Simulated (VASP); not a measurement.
Wanted: the native input for a VASP 6.6.1 run.

- Task: single point
- Functional: PBE
- Potentials or basis: VASP PAW PBE potentials, release 64 (K_sv, Rb_sv)
- Cutoff: 500 eV
- k mesh: 5 × 5 × 4
- Occupations: gaussian, width 0.2 eV
- Spin: no spin polarisation
- Dipole correction: no
- Further INCAR settings: ALGO = Normal; EDIFF = 1e-06; NBANDS = 16

The structure of KRb lies in POSCAR:

```
KRb
1.0
    4.5054473771      0.0000000000      0.0000000000
    0.0000000000      4.5054473771      0.0000000000
    0.0000000000      0.0000000000      8.7260348294
K Rb
1 1
Direct
    0.0000000000      0.0000000000      0.5000000000
    0.0000000000      0.0000000000      0.0000000000
```

The cell was generated, and may not be a known phase.

The input as run:

INCAR

```
SYSTEM = KRb
  PREC = Accurate
  ENCUT = 500
  EDIFF = 1E-6
  ISMEAR = 0
  SIGMA = 0.2
  LREAL = .FALSE.
  LASPH = .TRUE.
  NELM = 120
  ALGO = Normal
  ISIF = 2
  LWAVE = .FALSE.
  LCHARG = .FALSE.
  GGA = PE
  NBANDS = 16
  GGA_COMPAT = .FALSE.
```

KPOINTS

```
regular mesh
0
G
  5 5 4
  0 0 0
```

Potentials or basis: VASP PAW PBE potentials, release 64 (K_sv, Rb_sv).

Launch:

```sh
$ cat potpaw_PBE.64/K_sv/POTCAR potpaw_PBE.64/Rb_sv/POTCAR > POTCAR
$ mpirun -np 1 vasp_std > vasp.out
```

Results of the run:

```json
{"Pressure": "0.0 GPa", "Band gap on the k mesh": "zero (bands 9 and 10 overlap by 2.22 eV)"}
```

Wall time 31 s on 1 thread of Intel Xeon 8481C, with other jobs on the host, peak memory 0.27 GiB.
